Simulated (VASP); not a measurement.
# Fe (Fd-3m) in VASP: notebook

Fe is run at these levels: BLYP; tasks: single point.

All numbers are computed with VASP 6.6.1; they aren't measurements. Logs are shortened: lines on timing, memory, paths and dates and some standing lists are left out, and cuts for length are marked.

## (1) The cell of the first run

The structure is cubic, space group Fd-3m (No. 227). Conventional cell: a = 4.877 Å, b = 4.877 Å, c = 4.877 Å, α = 90.00°, β = 90.00°, γ = 90.00°. Within 2.8 Å of Fe (site symmetry -43m) lie 4 Fe at 2.11 Å.

## (2) Single point, BLYP (volume scaled by 0.96)

Contents of INCAR:

```
PREC = Accurate
ENCUT = 520
EDIFF = 1E-6
ISMEAR = -1
SIGMA = 0.1
LREAL = F
LASPH = T
NELM = 60
ALGO = Normal
ISIF = 2
LWAVE = F
LCHARG = T
GGA = B5
ALDAX = 1.0
AGGAX = 1.0
AGGAC = 1.0
ALDAC = 0.0
LELF = T
LVHAR = T
NBANDS = 15
```

Contents of KPOINTS:

```
Automatic mesh
0
Gamma
  12 12 12
```

Contents of POSCAR:

```
Fe
1.0
    0.0000000000      2.4383170422      2.4383170422
    2.4383170422      0.0000000000      2.4383170422
    2.4383170422      2.4383170422      0.0000000000
Fe
2
Direct
    0.1250000000      0.1250000000      0.1250000000
    0.8750000000      0.8750000000      0.8750000000
```

Potentials or basis: VASP PAW PBE potentials, release 64 (Fe).

Launch:

```sh
cat potpaw_PBE.64/Fe/POTCAR > POTCAR
mpirun -np 1 vasp_std > vasp.out
```

OUTCAR:

```text
PREC = Accurate
   ENCUT = 520
   EDIFF = 1E-6
   ISMEAR = -1
   LREAL = F
   LASPH = T
   NELM = 60
   ISIF = 2
   GGA = B5

 ion  position               nearest neighbor table
   1  0.125  0.125  0.125-   2 2.11   2 2.11   2 2.11   2 2.11
   2  0.875  0.875  0.875-   1 2.11   1 2.11   1 2.11   1 2.11

  LATTYP: Found a face centered cubic cell.
 ALAT       =     4.8766340844

  Lattice vectors:

 A1 = (   0.0000000000,   2.4383170422,   2.4383170422)
 A2 = (   2.4383170422,   0.0000000000,   2.4383170422)
 A3 = (   2.4383170422,   2.4383170422,   0.0000000000)

Analysis of symmetry for initial positions (statically):
=====================================================================
 Subroutine PRICEL returns:
 Original cell was already a primitive cell.

 Routine SETGRP: Setting up the symmetry group for a
 face centered cubic supercell.

 Subroutine GETGRP returns: Found 48 space group operations
 (whereof 12 operations were pure point group operations)
 out of a pool of 48 trial point group operations.

The static configuration has the point symmetry D_3d.
 The point group associated with its full space group is O_h .

Analysis of symmetry for dynamics (positions and initial velocities):
=====================================================================
 Subroutine PRICEL returns:
 Original cell was already a primitive cell.

 Routine SETGRP: Setting up the symmetry group for a
 face centered cubic supercell.

 Subroutine GETGRP returns: Found 48 space group operations
 (whereof 12 operations were pure point group operations)
 out of a pool of 48 trial point group operations.

The dynamic configuration has the point symmetry D_3d.
 The point group associated with its full space group is O_h .

 Subroutine INISYM returns: Found 48 space group operations
 (whereof 12 operations are pure point group operations),
 and found     1 'primitive' translations

----------------------------------------------------------------------------------------

                                     Primitive cell

  volume of cell :      28.9935

  direct lattice vectors                    reciprocal lattice vectors
     0.000000000  2.438317042  2.438317042    -0.205059470  0.205059470  0.205059470
     2.438317042  0.000000000  2.438317042     0.205059470 -0.205059470  0.205059470
     2.438317042  2.438317042  0.000000000     0.205059470  0.205059470 -0.205059470

  length of vectors
     3.448301030  3.448301030  3.448301030     0.355173420  0.355173420  0.355173420

  position of ions in fractional coordinates (direct lattice)
     0.125000000  0.125000000  0.125000000
     0.875000000  0.875000000  0.875000000

  ion indices of the primitive-cell ions
   primitive index   ion index
                 1           1
                 2           2

----------------------------------------------------------------------------------------

 KPOINTS: Automatic mesh

Automatic generation of k-mesh.
 Grid dimensions read from file:
 generate k-points for:   12   12   12

 Generating k-lattice:

  Cartesian coordinates                     Fractional coordinates (reciprocal lattice)
    -0.017088289  0.017088289  0.017088289     0.083333333  0.000000000  0.000000000
     0.017088289 -0.017088289  0.017088289     0.000000000  0.083333333  0.000000000
     0.017088289  0.017088289 -0.017088289     0.000000000  0.000000000  0.083333333

  Length of vectors
     0.029597785  0.029597785  0.029597785

  Shift w.r.t. Gamma in fractional coordinates (k-lattice)
     0.000000000  0.000000000  0.000000000

 Subroutine IBZKPT returns following result:
 ===========================================

 Found     72 irreducible k-points:

 Following reciprocal coordinates:
            Coordinates               Weight
  0.000000  0.000000  0.000000      1.000000
  0.083333  0.000000  0.000000      8.000000
  0.166667  0.000000  0.000000      8.000000
  0.250000  0.000000  0.000000      8.000000
  0.333333  0.000000  0.000000      8.000000
  0.416667  0.000000  0.000000      8.000000
[... 16 lines left out ...]
  0.500000  0.166667  0.000000     24.000000
 -0.416667  0.166667  0.000000     24.000000
 [... further k-points ...]
   k-points           NKPTS =     72   k-points in BZ     NKDIM =     72   number of bands    NBANDS=     15
   number of dos      NEDOS =    301   number of ions     NIONS =      2
   total plane-waves  NPLWV =  21952
   dimension x,y,z NGX =    28 NGY =   28 NGZ =   28
   dimension x,y,z NGXF=    56 NGYF=   56 NGZF=   56
   ions per type =               2
   NGX,Y,Z   is equivalent  to a cutoff of  13.50, 13.50, 13.50 a.u.
   NGXF,Y,Z  is equivalent  to a cutoff of  27.00, 27.00, 27.00 a.u.
 SYSTEM =  unknown system
   PREC   = accura    normal or accurate (medium, high low for compatibility)
   ISTART =      0    job   : 0-new  1-cont  2-samecut
   ICHARG =      2    charge: 1-file 2-atom 10-const
   ISPIN  =      1    spin polarized calculation?
   LNONCOLLINEAR =      F non collinear calculations
   LSORBIT =      F    spin-orbit coupling
   LASPH  =      T    aspherical Exc in radial PAW
   ENCUT  =  520.0 eV  38.22 Ry    6.18 a.u.   6.41  6.41  6.41*2*pi/ulx,y,z
   NELM   =     60;   NELMIN=  2; NELMDL= -5     # of ELM steps
   EDIFF  = 0.1E-05   stopping-criterion for ELM
   LREAL  =      F    real-space projection
   EDIFFG = 0.1E-04   stopping-criterion for IOM
   NSW    =      0    number of steps for IOM
   IBRION =     -1    ionic relax: 0-MD 1-quasi-New 2-CG
   NFREE  =      0    steps in history (QN), initial steepest desc. (CG)
   ISIF   =      2    stress and relaxation
   ISYM   =      2    0-nonsym 1-usesym 2-fastsym
   POTIM  = 0.5000    time-step for ionic-motion
   TEBEG  =    0.0;   TEEND  =   0.0 temperature during run
   PSTRESS=    0.0 pullay stress
   NELECT =      16.0000    total number of electrons
   NUPDOWN=      -1.0000    fix difference up-down
   EMIN   =  10.00;   EMAX   =-10.00  energy-range for DOS
   EFERMI =   0.00;   METHOD = LEGACY
   ISMEAR =    -1;   SIGMA  =   0.10  broadening in eV -4-tet -1-fermi 0-gaus
   EFERMI_NEDOS =   21; number of points for ismear=-14 and -15
   IALGO  =     38    algorithm
   IMIX   =      4    mixing-type and parameters
     AMIX     =   0.40;   BMIX     =  1.00
     AMIX_MAG =   1.60;   BMIX_MAG =  1.00
  volume/ion in A,a.u.               =      14.50        97.83
  Fermi-wavevector in a.u.,A,eV,Ry     =   1.342810  2.537543 24.533201  1.803139
  Thomas-Fermi vector in A             =   2.470934
   LORBIT       =      0    0 simple, 1 ext, 2 COOP (PROOUT), +10 PAW based schemes
   GGA     = B5    functional components
   LHFCALC =     F    Hartree Fock is set to
   AEXX    =    0.0000 exact exchange contribution
   IVDW    =     0    specifies the selected vdW correction
   LEPSILON=     F    determine dielectric tensor
   LRPA    =     F    only Hartree local field effects (RPA)
 non-spin polarized calculation
  energy-cutoff  :      520.00
  volume of cell :       28.99
 maximum number of plane-waves:       797
 NGX is ok and might be reduce to    28
   NGX = 13   NGY = 13   NGZ = 13

 number of electron      16.0000007 magnetization

 Free energy of the ion-electron system (eV)
  ---------------------------------------------------
  ext. energy  EPLUGINS =         0.00000000
  ---------------------------------------------------
  free energy    TOTEN  =       -12.55496782 eV

  energy without entropy =      -12.47170980  energy(sigma->0) =      -12.51333881

 E-fermi :   4.0699     XC(G=0): -10.8528

 val. band max:        4.0588474253   @ k =   0.4167   0.3333   0.0000
 cond. band min:       4.0848339468   @ k =   0.5000   0.1667   0.0000
 fundamental gap:      0.0259865215
 Fermi energy:         4.0698600453

 k-point     1 :       0.0000    0.0000    0.0000
  band No.  band energies     occupation
      1      -2.4351      2.00000
      2       1.3155      2.00000
      3       1.3155      2.00000
      4       1.6303      2.00000
      5       1.6303      2.00000
      6       1.6303      2.00000
      7       3.6555      1.96877
      8       3.6555      1.96877
      9       3.6555      1.96877
     10       5.2879      0.00001
     11       5.2879      0.00001
     12      18.4684      0.00000
     13      18.4685      0.00000
     14      18.4748      0.00000
     15      18.6249      0.00000

 k-point     2 :       0.0833    0.0000    0.0000
  band No.  band energies     occupation
      1      -2.2923      2.00000
      2       1.2404      2.00000
      3       1.2404      2.00000
      4       1.6383      2.00000
      5       1.7430      2.00000
      6       1.7430      2.00000
      7       3.5815      1.98497
      8       3.6453      1.97175
      9       3.6453      1.97175
     10       5.2870      0.00001
     11       5.2870      0.00001
     12      16.0033      0.00000
     13      17.5084      0.00000
     14      17.5084      0.00000
     15      19.2806      0.00000

 k-point     3 :       0.1667    0.0000    0.0000
  band No.  band energies     occupation
      1      -1.8748      2.00000
      2       1.1551      2.00000
      3       1.1551      2.00000
      4       1.6712      2.00000
      5       1.9129      2.00000
      6       1.9129      2.00000
      7       3.3733      1.99811
      8       3.6445      1.97198
      9       3.6445      1.97198
     10       5.2778      0.00001
     11       5.2778      0.00001
     12      13.4360      0.00000
     13      16.6210      0.00000
     14      16.6210      0.00000
     15      18.6654      0.00000

 k-point     4 :       0.2500    0.0000    0.0000
  band No.  band energies     occupation
      1      -1.2201      2.00000
      2       1.1384      2.00000
      3       1.1384      2.00000
      4       1.7446      2.00000
      5       1.9909      2.00000
      6       1.9909      2.00000
      7       3.0796      1.99990
      8       3.7225      1.93987
      9       3.7225      1.93987
     10       5.2458      0.00002
     11       5.2458      0.00002
     12      11.0515      0.00000
     13      15.8813      0.00000
     14      15.8813      0.00000
     15      18.0495      0.00000
[... 307 lines left out ...]
 k-point    22 :       0.4167    0.1667    0.0000
  band No.  band energies     occupation
      1       0.2160      2.00000
      2       0.7534      2.00000
      3       1.6418      2.00000
      4       1.6910      2.00000
      5       1.8156      2.00000
      6       2.3040      2.00000
      7       2.7441      2.00000
      8       4.0984      0.85838
      9       4.2333      0.32654
     10       4.8521      0.00080
     11       5.4080      0.00000
     12       8.3962      0.00000
     13      12.7976      0.00000
     14      13.1699      0.00000
     15      16.2172      0.00000

 k-point    23 :       0.5000    0.1667    0.0000
  band No.  band energies     occupation
      1       0.7393      2.00000
      2       0.8579      2.00000
      3       1.4762      2.00000
      4       1.6067      2.00000
      5       1.9495      2.00000
      6       2.2321      2.00000
      7       3.0628      1.99992
      8       4.0848      0.92527
      9       4.3941      0.07519
     10       5.0482      0.00011
     11       5.2987      0.00001
     12       6.8609      0.00000
     13      12.3081      0.00000
     14      12.9604      0.00000
     15      16.2446      0.00000

 k-point    24 :      -0.4167    0.1667    0.0000
  band No.  band energies     occupation
      1       0.7079      2.00000
      2       1.1637      2.00000
      3       1.2673      2.00000
      4       1.5275      2.00000
      5       2.1040      2.00000
      6       2.1394      2.00000
      7       3.3257      1.99883
      8       3.8289      1.83506
      9       4.4854      0.03088
     10       5.1038      0.00006
     11       5.2482      0.00002
     12       6.6270      0.00000
     13      11.7469      0.00000
     14      13.5152      0.00000
     15      16.4245      0.00000

 [... further k-points ...]
[... 5 lines left out ...]
  --------------------------------------------------------------------------------------
  -------------------------------------------------------------------------------------
  Total        0.9061357      0.9061357      0.9061357     -0.0000000      0.0000000     -0.0000000
  in kB       50.0729650     50.0729650     50.0729650     -0.0000000      0.0000000     -0.0000000
  external PRESSURE =      50.0729650 kB  Pullay stress =       0.0000000 kB

 VOLUME and BASIS-vectors are now :
 -----------------------------------------------------------------------------
  energy-cutoff  :      520.00
  volume of cell :       28.99
      direct lattice vectors                 reciprocal lattice vectors
     0.000000000  2.438317042  2.438317042    -0.205059470  0.205059470  0.205059470
     2.438317042  0.000000000  2.438317042     0.205059470 -0.205059470  0.205059470
     2.438317042  2.438317042  0.000000000     0.205059470  0.205059470 -0.205059470

 POSITION                                       TOTAL-FORCE (eV/Angst)
 -----------------------------------------------------------------------------------
      0.60958      0.60958      0.60958        -0.000000      0.000000      0.000000
      4.26705      4.26705      4.26705         0.000000     -0.000000     -0.000000
 -----------------------------------------------------------------------------------
    total drift:                               -0.000000     -0.000000     -0.000000

  FREE ENERGIE OF THE ION-ELECTRON SYSTEM (eV)
  ---------------------------------------------------
  free  energy   TOTEN  =       -12.5549678218 eV

  energy  without entropy=      -12.4717098046  energy(sigma->0) =      -12.51333881
```

Run time: 61 s. Hardware: 1 thread of Intel Xeon Platinum 8259CL at 2.50GHz (Skylake/Cascade Lake), shared host; peak memory 0.17 GiB.

What came out:

```yaml
Free_energy: -12.5550 eV
Pressure: 5.0 GPa
Band_gap_on_the_k_mesh: zero (band 8 reaches 4.32 eV, above the bottom of band 9 at 3.64 eV)
```

Levels at points of the mesh, in eV from the Fermi level:
| k point | band 6 | band 7 | band 8 | band 9 | band 10 | band 11 |
| --- | --- | --- | --- | --- | --- | --- |
| (0.00, 0.00, 0.00) | -2.44 | -0.41 | -0.41 | -0.41 | 1.22 | 1.22 |
| (0.50, 0.00, 0.00) | -2.47 | -0.92 | 0.16 | 0.16 | 0.96 | 0.96 |
| (0.50, 0.50, 0.00) | -1.35 | -0.74 | -0.74 | 1.16 | 1.16 | 2.79 |

Caveat: the PAW data sets were made with another functional, which shifts forces and pressure a little; the run has no spin polarisation.

[end of part 1 of 2]
